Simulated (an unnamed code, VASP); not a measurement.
Ti4B in VASP and in the unnamed code

```
Ti B
1.0
    -2.51466    2.51466    2.51466
     2.51466   -2.51466    2.51466
     2.51466    2.51466   -2.51466
Ti B
4 1
Direct
  0.61853 0.61853 0.61853
  0.00000 0.00000 0.38147
  0.00000 0.38147 0.00000
  0.38147 0.00000 0.00000
  0.00000 0.00000 0.00000
```

Alike in both runs: task single point; functional PBE; k mesh 6 × 6 × 6; occupations gaussian, width 0.1 eV; no spin polarisation.

|  | VASP | unnamed code |
| --- | --- | --- |
| version | VASP 6.6.1 | unnamed code |
| potentials or method | VASP PAW PBE potentials, release 64 (Ti_sv, B) | scalar-relativistic, plane waves, PAW |
| plane-wave cutoff (eV) | 520 | 420 |
| valence electrons in the cell | 51 | 51 |

```csv
,VASP,unnamed code,unnamed code less VASP
gap on the k mesh at the Fermi level (eV),none,none,-
rms of the force components (eV/Å),5.497,5.461,-0.0365
```

Atom by atom the forces differ by 0.037 eV/Å (rms over components). A gap of «none» marks a metal or a gap that the smearing closes. With one functional, cell and mesh, what is left measures potentials, basis and numerics.

How long it took:

- unnamed code: 5.1 s of wall time on 1 thread of an Intel Xeon at 2.7 GHz, started by `dft run input.yaml --threads 1 --pin off --max-ram 2560MiB --backend cpu --events-out ev --progress --plain --runs-dir out`.

Each time is that of a single run on a host shared with other jobs, which can slow it. A run may also have computed things that aren't shown. The unnamed code was a development build.
